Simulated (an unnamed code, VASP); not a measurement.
## YN in VASP and in the unnamed code

```
Y N
1.0
     3.35489    0.00000    0.00000
    -1.67744    2.90542    0.00000
     0.00000    0.00000    3.05272
Y N
1 1
Direct
  0.67574 0.34709 0.00966
  0.34432 0.69308 0.49398
```

Change from the starting cell: atoms moved at random, drawn with an rms of 0.05 Å.

Alike in both runs: task single point; functional PBE; k mesh 9 × 9 × 9; occupations fermi-dirac, width 0.05 eV; no spin polarisation.

|  | VASP | unnamed code |
| --- | --- | --- |
| version | VASP 6.6.1 | unnamed code |
| potentials or method | VASP PAW PBE potentials, release 64 (Y_sv, N) | unnamed-code PAW soft_1 |
| plane-wave cutoff (eV) | 600 | 420 |
| valence electrons in the cell | 16 | 16 |

The unnamed code gave:

| Item | Value |
| --- | --- |
| gap on the k mesh at the Fermi level (eV) | 0.53 |
| least direct gap on the mesh (eV) | 0.54 |
| pressure (GPa) | 0.1 |
| traceless stress, the component that is largest in VASP (GPa) | -0.09 |
| rms of the force components (eV/Å) | 0.082 |

What did VASP give for the same quantities?

gap on the k mesh at the Fermi level (eV): 0.53; least direct gap on the mesh (eV): 0.54; pressure (GPa): -0.1; traceless stress, the component that is largest in VASP (GPa): -0.09; rms of the force components (eV/Å): 0.082.

Atom by atom the forces differ by 0.000 eV/Å (rms over components). With one functional, cell and mesh, what is left measures potentials, basis and numerics.

Noted on the unnamed code's run: odd divisions of the mesh miss points on the zone boundary, where band edges often lie, so the gap on the mesh can be too wide.

Time and hardware:

|  | VASP | unnamed code |
| --- | --- | --- |
| wall time | not given | 6.2 s |
| run on | 1 core | 1 thread |
| processor | Intel Xeon 8259CL | Intel Xeon at 2.3 GHz |
| launch command | `mpirun -np 1 vasp_std > vasp.out` | `dft run input.yaml --threads 1 --pin off --max-ram 3584MiB --backend cpu --events-out ev --progress --plain --runs-dir out` |

Each run was timed once on a shared host, so it is rough. A time includes anything else that the run computed. The unnamed code was a development build.
